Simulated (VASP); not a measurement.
Set up this calculation in VASP 6.6.1, as the native input.

```
Task                   : relaxation of the atoms
Functional             : PBE
Potentials or basis    : VASP PAW PBE potentials, release 64 (P)
Cutoff                 : 510 eV
k mesh                 : 1 × 1 × 1
Occupations            : gaussian, width 0.03 eV
Spin                   : no spin polarisation
Tolerance level        : tight
Purpose                : geometry
Further INCAR settings : ALGO = Normal; EDIFF = 1e-07; NELMDL = -8; IBRION = 2; EDIFFG = -0.002; NSW = 120; ISIF = 0
```

The structure of P2 lies in POSCAR:

```
P
1.0
    9.0000000000      0.0000000000      0.0000000000
    0.0000000000      9.0000000000      0.0000000000
    0.0000000000      0.0000000000     11.0000000000
P
2
Direct
    0.5040490000      0.5118390000      0.4188760000
    0.4977240000      0.5025810000      0.5935450000
```

This cell differs from its parent crystal: atoms moved at random.

One way to write it, as run:

INCAR

```
SYSTEM = P
  ALGO = Normal
  EDIFF = 1E-7
  EDIFFG = -0.002
  EFERMI = MIDGAP
  ENCUT = 510
  GGA = PE
  GGA_COMPAT = .FALSE.
  IBRION = 2
  ISIF = 0
  ISMEAR = 0
  LASPH = .TRUE.
  LCHARG = .FALSE.
  LREAL = .FALSE.
  LWAVE = .FALSE.
  NELM = 120
  NELMDL = -8
  NELMIN = 4
  NSW = 120
  PREC = Accurate
  SIGMA = 0.03
```

KPOINTS

```
k-points
0
Gamma
  1 1 1
```

Potentials or basis: VASP PAW PBE potentials, release 64 (P).

Run with:

```sh
$ cat potpaw_PBE.64/P/POTCAR > POTCAR
$ mpirun -np 1 vasp_gam > vasp.out
```

It gave:

```
Energy gained by relaxing       : 4.7 meV/atom
Ionic steps                     : 14
Gap between the frontier levels : 3.64 eV
```

Caveat: the cell differs from its parent crystal (atoms moved at random).

Wall time 6.9 min on 1 thread of Intel(R) Xeon(R) Platinum 8175M CPU @ 2.50GHz (Skylake/Cascade Lake) (shared host), peak memory 0.79 GiB.
